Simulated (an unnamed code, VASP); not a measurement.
## Two plane-wave programs on ZrF

```
Zr F
1.0
     2.56975   -1.87784    0.00000
     2.56975    1.87784    0.00000
    -0.93275    0.00000    5.55008
Zr F
2 2
Direct
  0.00000 0.50000 0.00000
  0.50000 0.00000 0.50000
  0.58160 0.41840 0.25000
  0.41840 0.58160 0.75000
```

Alike in both runs: task relaxation of cell and atoms; functional PBE; k mesh 6 × 6 × 4; occupations gaussian, width 0.1 eV; no spin polarisation.

```csv
,VASP,unnamed code
version,VASP 6.6.1,unnamed code
potentials or method,"VASP PAW PBE potentials, release 64 (Zr_sv, F), cutoff 600 eV","scalar-relativistic, plane waves, PAW"
valence electrons in the cell,38,38
```

```csv
,VASP,unnamed code,unnamed code less VASP
"gap on the k mesh at the Fermi level, each at its own relaxed structure (eV)",none,none,-
relaxed volume (Å³/atom),16.22,16.50,+0.278
relaxed cell length with the largest relative difference (Å),4.663,4.610,-0.0532
```

A gap of «none» marks a metal or a gap that the smearing closes.

Noted on VASP's run: the volume moved by over 15 %.

Time and hardware:

|  | VASP | unnamed code |
| --- | --- | --- |
| wall time | not given | 75 s |
| run on | 1 core | 1 thread |
| processor | Intel Xeon Platinum 8259CL (Skylake/Cascade Lake) | Arm Neoverse V2 |
| launch command | `mpirun -np 1 vasp_std > vasp.out` | `dft run input.yaml --threads 1 --pin off --max-ram 2560MiB --backend cpu --events-out ev --progress --plain --runs-dir out` |

Each time is that of a single run on a host shared with other jobs, which can slow it. The unnamed code's time covers its whole relaxation, of 20 steps. The unnamed code was a development build. These times show the scale of the cost.
